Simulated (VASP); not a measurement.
# BiTe (R-3m) in VASP: a series of runs, part 2 of 2

VASP 6.6.1. The steps go on from the part before.

## Step 3: Relaxation of shape and atoms at fixed volume, PBEsol (35.04 Å³/atom)

This run uses another cell than the first one, of 35.04 Å³/atom.

INCAR reads:

```
SYSTEM = BiTe
PREC = Accurate ; ENCUT = 600
EDIFF = 1E-7 ; ISMEAR = 0
SIGMA = 0.1 ; LREAL = .FALSE.
LASPH = .TRUE. ; NELM = 60
ALGO = Normal ; ISIF = 4
LWAVE = .FALSE. ; LCHARG = .FALSE.
GGA = PS ; IBRION = 2
NSW = 50 ; EDIFFG = -0.01
```

KPOINTS reads:

```
Automatic mesh
0
G
  12 12 12
  0 0 0
```

POSCAR reads:

```
BiTe
1.0
    2.4464661878      1.4124679121      3.3802584718
   -2.4464661878      1.4124679121      3.3802584718
    0.0000000000     -2.8249358242      3.3802584718
Bi Te
1 1
Direct
    0.5000000000      0.5000000000      0.5000000000
    0.0000000000      0.0000000000      0.0000000000
```

Potentials or basis: VASP PAW PBE potentials, release 64 (Bi_d, Te).

Launch:

```sh
$ cat potpaw_PBE.64/Bi_d/POTCAR potpaw_PBE.64/Te/POTCAR > POTCAR
$ mpirun -np 1 vasp_std > vasp.out
```

Run time: 28 min. Hardware: 1 thread of Intel Xeon 8259CL, shared host; peak memory 0.41 GiB.

Results (log left out):

* Free energy: -7.9425 eV
* Energy gained by relaxing: 5.0 meV/atom
* Ionic steps: 9
* Pressure after relaxing: -3.2 GPa
* Band gap on the k mesh: zero (an odd number of electrons rules out a gap without spin polarisation)

The path:
| step | energy change (eV) | largest force (eV/Å) | pressure (GPa) | volume (Å³) |
| --- | --- | --- | --- | --- |
| 1 | 0.0000 | 0.0000 | -3.97 | 70.08 |
| 2 | -0.0007 | 0.0000 | -3.91 | 70.08 |
| 3 | -0.0021 | 0.0000 | -3.77 | 70.08 |
| 4 | -0.0039 | 0.0000 | -3.54 | 70.08 |
| 5 | -0.0086 | 0.0000 | -3.26 | 70.08 |
| 6 | -0.0059 | 0.0000 | -3.34 | 70.08 |
| 7 | -0.0099 | 0.0000 | -3.21 | 70.08 |
| 8 | -0.0096 | 0.0000 | -3.21 | 70.08 |
| 9 | -0.0100 | 0.0000 | -3.20 | 70.08 |

Final structure:
```yaml
crystal:
  lattice:
    - [2.31734, 1.33792, 3.76746]
    - [-2.31734, 1.33792, 3.76746]
    - [0.00000, -2.67583, 3.76746]
  atoms:
    - { symbol: Bi, position: [0.50000, 0.50000, 0.50000] }
    - { symbol: Te, position: [0.00000, 0.00000, 0.00000] }
```

Levels at points of the mesh, in eV from the Fermi level:
```csv
k point,band 6,band 7,band 8,band 9,band 10,band 11,band 12,band 13,band 14
"(0.00, 0.00, 0.00)",-13.28,-8.25,-2.43,-2.43,-2.40,2.09,2.10,2.10,4.69
"(0.50, 0.00, 0.00)",-11.42,-11.13,-1.82,-1.80,-1.59,-0.82,-0.56,-0.55,7.18
"(0.50, 0.50, 0.00)",-11.63,-9.94,-5.42,-3.85,-3.82,2.32,3.44,3.46,4.73
"(0.50, 0.50, 0.50)",-11.41,-11.12,-1.83,-1.83,-1.61,-0.84,-0.58,-0.58,7.20
```

Caveat: the PAW data sets were made with another functional, which shifts forces and pressure a little; spin-orbit coupling is left out, which moves the levels of the heavy elements; an odd number of electrons without spin polarisation forces a metal; a magnetic or distorted state may lie lower.

## Step 4: Relaxation of shape and atoms at fixed volume, PBEsol (29.94 Å³/atom)

This run uses another cell than the first one, of 29.94 Å³/atom.

INCAR reads:

```
SYSTEM = BiTe
PREC = Accurate
ENCUT = 600
EDIFF = 1E-6
ISMEAR = 0
SIGMA = 0.1
LREAL = .FALSE.
LASPH = .TRUE.
NELM = 100
ALGO = Normal
ISIF = 4
LWAVE = .FALSE.
LCHARG = .FALSE.
GGA = PS
IBRION = 2
NSW = 50
EDIFFG = -0.01
```

KPOINTS reads:

```
regular mesh
0
G
  12 12 12
  0 0 0
```

POSCAR reads:

```
BiTe
1.0
    2.3720579913      1.3695083198      3.0726486983
   -2.3720579913      1.3695083198      3.0726486983
    0.0000000000     -2.7390166396      3.0726486983
Bi Te
1 1
Direct
    0.5000000000      0.5000000000      0.5000000000
    0.0000000000      0.0000000000      0.0000000000
```

Launch:

```sh
$ cat potpaw_PBE.64/Bi_d/POTCAR potpaw_PBE.64/Te/POTCAR > POTCAR
$ mpirun -np 1 vasp_std > vasp.out
```

It took 3 min on 1 thread of AMD EPYC 9R45 (Zen 5), shared host; peak memory 0.34 GiB.

The run converged. Its results:

| Item | Value |
| --- | --- |
| Free energy | -7.9787 eV |
| Energy gained by relaxing | 1.4 meV/atom |
| Ionic steps | 3 |
| Pressure after relaxing | 3.1 GPa |
| Band gap on the k mesh | zero (an odd number of electrons rules out a gap without spin polarisation) |

The path:
| step | energy change (eV) | largest force (eV/Å) | pressure (GPa) | volume (Å³) |
| --- | --- | --- | --- | --- |
| 1 | 0.0000 | 0.0000 | 3.59 | 59.89 |
| 2 | -0.0011 | 0.0000 | 3.47 | 59.89 |
| 3 | -0.0027 | 0.0000 | 3.14 | 59.89 |

Final structure:
```
CELL_PARAMETERS angstrom
2.39345 1.38186 3.01797
-2.39345 1.38186 3.01797
0.00000 -2.76372 3.01797
ATOMIC_POSITIONS crystal
Bi 0.50000 0.50000 0.50000
Te 0.00000 0.00000 0.00000
```

Levels at points of the mesh, in eV from the Fermi level:
```tsv
k point	band 7	band 8	band 9	band 10	band 11	band 12	band 13	band 14
(0.00, 0.00, 0.00)	-7.95	-3.29	-3.29	-1.41	2.21	3.17	3.17	3.63
(0.50, 0.00, 0.00)	-11.78	-1.89	-1.87	-1.08	-0.61	-0.53	0.96	6.35
(0.50, 0.50, 0.00)	-9.96	-6.29	-5.23	-3.18	2.30	3.17	3.97	5.05
(0.50, 0.50, 0.50)	-10.99	-2.78	-2.78	-2.64	-2.07	-1.77	-1.77	8.96
```

Caveat: the PAW data sets were made with another functional, which shifts forces and pressure a little; spin-orbit coupling is left out, which moves the levels of the heavy elements; an odd number of electrons without spin polarisation forces a metal; a magnetic or distorted state may lie lower.

## Step 5: Relaxation of shape and atoms at fixed volume, PBEsol (30.90 Å³/atom)

This run uses another cell than the first one, of 30.90 Å³/atom.

INCAR reads:

```
ALGO = Normal ; EDIFF = 1E-6
EDIFFG = -0.01 ; ENCUT = 600
GGA = PS ; IBRION = 2
ISIF = 4 ; ISMEAR = 0
LASPH = T ; LCHARG = F
LREAL = F ; LWAVE = F
NELM = 100 ; NSW = 50
PREC = Accurate ; SIGMA = 0.1
```

KPOINTS reads:

```
k-points
0
Gamma
  12 12 12
```

POSCAR reads:

```
BiTe
1.0
    2.3750100829      1.3712127107      3.1628345862
   -2.3750100829      1.3712127107      3.1628345862
    0.0000000000     -2.7424254213      3.1628345862
Bi Te
1 1
Direct
    0.5000000000      0.5000000000      0.5000000000
    0.0000000000      0.0000000000      0.0000000000
```

Launch:

```sh
$ cat potpaw_PBE.64/Bi_d/POTCAR potpaw_PBE.64/Te/POTCAR > POTCAR
$ mpirun -np 1 vasp_std > vasp.out
```

Run time: 3.8 min. Hardware: 1 thread of AMD EPYC 9R45 (Zen 5), shared host; peak memory 0.35 GiB.

Results (log left out):

```
Free energy               : -8.0059 eV
Energy gained by relaxing : 1.1 meV/atom
Ionic steps               : 4
Pressure after relaxing   : 1.5 GPa
Band gap on the k mesh    : zero (an odd number of electrons rules out a gap without spin polarisation)
```

Step by step:
| step | energy change (eV) | largest force (eV/Å) | pressure (GPa) | volume (Å³) |
| --- | --- | --- | --- | --- |
| 1 | 0.0000 | 0.0000 | 1.86 | 61.80 |
| 2 | -0.0009 | 0.0000 | 1.76 | 61.80 |
| 3 | -0.0023 | 0.0000 | 1.51 | 61.80 |
| 4 | -0.0023 | 0.0000 | 1.46 | 61.80 |

Final structure:
```yaml
crystal:
  lattice:
    - [2.39673, 1.38375, 3.10578]
    - [-2.39673, 1.38375, 3.10578]
    - [0.00000, -2.76750, 3.10578]
  atoms:
    - { symbol: Bi, position: [0.50000, 0.50000, 0.50000] }
    - { symbol: Te, position: [0.00000, 0.00000, 0.00000] }
```

Levels at points of the mesh, in eV from the Fermi level:
```tsv
k point	band 8	band 9	band 10	band 11	band 12	band 13
(0.00, 0.00, 0.00)	-3.20	-3.20	-1.48	2.10	2.94	2.94
(0.50, 0.00, 0.00)	-1.90	-1.89	-1.07	-0.70	-0.64	0.73
(0.50, 0.50, 0.00)	-6.13	-5.03	-3.27	2.26	3.17	3.89
(0.50, 0.50, 0.50)	-2.66	-2.66	-2.52	-1.93	-1.63	-1.63
```

Caveat: the PAW data sets were made with another functional, which shifts forces and pressure a little; spin-orbit coupling is left out, which moves the levels of the heavy elements; an odd number of electrons without spin polarisation forces a metal; a magnetic or distorted state may lie lower.

## Step 6: Relaxation of shape and atoms at fixed volume, PBEsol (32.81 Å³/atom)

This run uses another cell than the first one, of 32.81 Å³/atom.

INCAR reads:

```
SYSTEM = BiTe
  PREC = Accurate
  ENCUT = 600
  EDIFF = 1E-6
  ISMEAR = 0
  SIGMA = 0.1
  LREAL = .False.
  LASPH = .True.
  NELM = 80
  ALGO = Normal
  ISIF = 4
  LWAVE = .False.
  LCHARG = .False.
  GGA = PS
  IBRION = 2
  NSW = 50
  EDIFFG = -0.01
```

KPOINTS reads:

```
regular mesh
0
Gamma
  12 12 12
  0 0 0
```

POSCAR reads:

```
BiTe
1.0
    2.4230030150      1.3989214429      3.2267474541
   -2.4230030150      1.3989214429      3.2267474541
    0.0000000000     -2.7978428859      3.2267474541
Bi Te
1 1
Direct
    0.5000000000      0.5000000000      0.5000000000
    0.0000000000      0.0000000000      0.0000000000
```

Potentials or basis: VASP PAW PBE potentials, release 64 (Bi_d, Te).

Launch:

```sh
$ cat potpaw_PBE.64/Bi_d/POTCAR potpaw_PBE.64/Te/POTCAR > POTCAR
$ mpirun -np 1 vasp_std > vasp.out
```

Run time: 2.7 min. Hardware: 1 thread of AMD EPYC 9R45 (Zen 5), shared host; peak memory 0.36 GiB.

It converged, with:

- Free energy: -8.0066 eV
- Energy gained by relaxing: 0.6 meV/atom
- Ionic steps: 3
- Pressure after relaxing: -1.3 GPa
- Band gap on the k mesh: zero (an odd number of electrons rules out a gap without spin polarisation)

The path:
| step | energy change (eV) | largest force (eV/Å) | pressure (GPa) | volume (Å³) |
| --- | --- | --- | --- | --- |
| 1 | 0.0000 | 0.0000 | -1.54 | 65.62 |
| 2 | -0.0005 | 0.0000 | -1.48 | 65.62 |
| 3 | -0.0012 | 0.0000 | -1.33 | 65.62 |

Final structure:
```
Bi Te
1.0
     2.40782    1.39015    3.26757
    -2.40782    1.39015    3.26757
     0.00000   -2.78031    3.26757
Bi Te
1 1
Direct
  0.50000 0.50000 0.50000
  0.00000 0.00000 0.00000
```

Levels at points of the mesh, in eV from the Fermi level:
```csv
k point,band 8,band 9,band 10,band 11,band 12,band 13
"(0.00, 0.00, 0.00)",-2.99,-2.99,-1.59,1.94,2.60,2.60
"(0.50, 0.00, 0.00)",-1.88,-1.85,-1.01,-0.97,-0.64,0.37
"(0.50, 0.50, 0.00)",-5.79,-4.64,-3.35,2.29,3.14,3.70
"(0.50, 0.50, 0.50)",-2.43,-2.43,-2.30,-1.67,-1.36,-1.36
```

Caveat: the PAW data sets were made with another functional, which shifts forces and pressure a little; spin-orbit coupling is left out, which moves the levels of the heavy elements; an odd number of electrons without spin polarisation forces a metal; a magnetic or distorted state may lie lower.

## Step 7: The runs side by side

| cell | gap on the mesh (eV) | pressure (GPa) |
| --- | --- | --- |
| relaxed from a = 4.332 Å, angles 68.3°, 2 atoms | none | -2.5 |
| relaxed from a = 4.405 Å, angles 67.5°, 2 atoms | none | -3.2 |
| relaxed from a = 4.116 Å, angles 70.4°, 2 atoms | none | 3.1 |
| relaxed from a = 4.186 Å, angles 69.1°, 2 atoms | none | 1.5 |
| relaxed from a = 4.271 Å, angles 69.1°, 2 atoms | none | -1.3 |

Alike in all rows: task relaxation of shape and atoms at fixed volume; level PBEsol; potentials or basis VASP PAW PBE potentials, release 64 (Bi_d, Te); no spin polarisation; k mesh 12 × 12 × 12; cutoff (eV) 600; smearing gaussian 0.1 eV.

Caveats: the PAW data sets were made with another functional, which shifts forces and pressure a little; spin-orbit coupling is left out, which moves the levels of the heavy elements; an odd number of electrons without spin polarisation forces a metal; a magnetic or distorted state may lie lower.

Total energies depend on the potentials used, so only differences within one code and one set of settings carry meaning.
